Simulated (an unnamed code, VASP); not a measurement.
**HfO2 in VASP and in the unnamed code**

The input POSCAR:

```
HfO2
1.0
    4.8382036358      0.0000000000      0.0000000000
    0.0000000000      4.8382036358      0.0000000000
    0.0000000000      0.0000000000      3.2203479147
Hf O
2 4
Direct
   -0.0876904117      0.0876904117      0.0000000000
    0.5000000000      0.5000000000      0.5000000000
    0.1949191830      0.8050808170      0.5000000000
    0.3050808170      0.3050808170      0.0000000000
    0.6949191830      0.6949191830      0.0000000000
    0.8050808170      0.1949191830      0.5000000000
```

The input INCAR.step1:

```
SYSTEM = HfO2
  PREC = Accurate
  ENCUT = 660
  ISMEAR = 0
  SIGMA = 0.05
  LREAL = .False.
  LASPH = .True.
  NELM = 120
  NBANDS = 31
  GGA = PE
  ALGO = Normal
  EDIFF = 1E-5
  LWAVE = .True.
  LCHARG = .False.
  GGA_COMPAT = .False.
```

Contents of INCAR.step2:

```
SYSTEM = HfO2
  PREC = Accurate
  ENCUT = 660
  EDIFF = 1E-6
  ISMEAR = 0
  SIGMA = 0.05
  LREAL = .False.
  LASPH = .True.
  NELM = 120
  ALGO = Normal
  ISIF = 2
  LWAVE = .False.
  LCHARG = .False.
  METAGGA = R2SCAN
  LMIXTAU = .True.
  NBANDS = 31
  ISTART = 1
  GGA_COMPAT = .False.
```

KPOINTS

```
regular mesh
0
Gamma
  6 6 8
  0 0 0
```

Input for the unnamed code:

```yaml
crystal:
  lattice:
    - [4.8382036358, 0.0, 0.0]
    - [0.0, 4.8382036358, 0.0]
    - [0.0, 0.0, 3.2203479147]
  atoms:
    - { symbol: Hf, position: [-0.0876904117, 0.0876904117, 0.0] }
    - { symbol: Hf, position: [0.5, 0.5, 0.5] }
    - { symbol: O, position: [0.194919183, 0.805080817, 0.5] }
    - { symbol: O, position: [0.305080817, 0.305080817, 0.0] }
    - { symbol: O, position: [0.694919183, 0.694919183, 0.0] }
    - { symbol: O, position: [0.805080817, 0.194919183, 0.5] }
basis:
  ecutwfc: 500
kpoints:
  mp_grid: { grid: [6, 6, 8] }
hamiltonian:
  xc: r2scan
scf:
  occupations: { method: gaussian, width: 0.05 }
output:
  forces: true
  stress: true
  eigenvalues: true
```

Alike in both runs: task single point; functional r2SCAN; k mesh 6 × 6 × 8; occupations gaussian, width 0.05 eV; no spin polarisation.

|  | VASP | unnamed code |
| --- | --- | --- |
| version | VASP 6.6.1 | unnamed code |
| potentials or method | VASP PAW PBE potentials, release 64 (Hf_pv, O) | scalar-relativistic, plane waves, PAW |
| plane-wave cutoff (eV) | 660 | 500 |
| valence electrons in the cell | 44 | 76 |

```csv
,VASP,unnamed code,unnamed code less VASP
gap on the k mesh at the Fermi level (eV),2.24,2.28,+0.042
least direct gap on the mesh (eV),2.60,2.63,+0.032
pressure (GPa),11.0,13.8,+2.80
"traceless stress, the component that is largest in VASP (GPa)",38.44,38.84,+0.399
rms of the force components (eV/Å),3.950,3.940,-0.0097
```

VASP's potentials were made for PBE, not for r2SCAN. Atom by atom the forces differ by 0.046 eV/Å (rms over components). With one functional, cell and mesh, what is left measures potentials, basis and numerics. VASP's potentials hold 44 valence electrons a cell and the unnamed code's 76, so a difference there can come from the potentials and not from the codes.

Neither program's run includes spin-orbit coupling.

How long it took:

|  | VASP | unnamed code |
| --- | --- | --- |
| wall time | not given | 71 s |
| run on | 1 core | 1 thread |
| processor | virtual AMD Turin | Intel Xeon Platinum 8259CL (Skylake/Cascade Lake) |
| launch command | `mpirun -np 1 vasp_std > vasp.out` | `dft run input.yaml --threads 1 --pin off --max-ram 2560MiB --backend cpu --events-out ev --progress --plain --runs-dir out` |

Each run was timed once on a shared host, so it is rough. A run may also have computed things that aren't shown. The unnamed code was a development build.
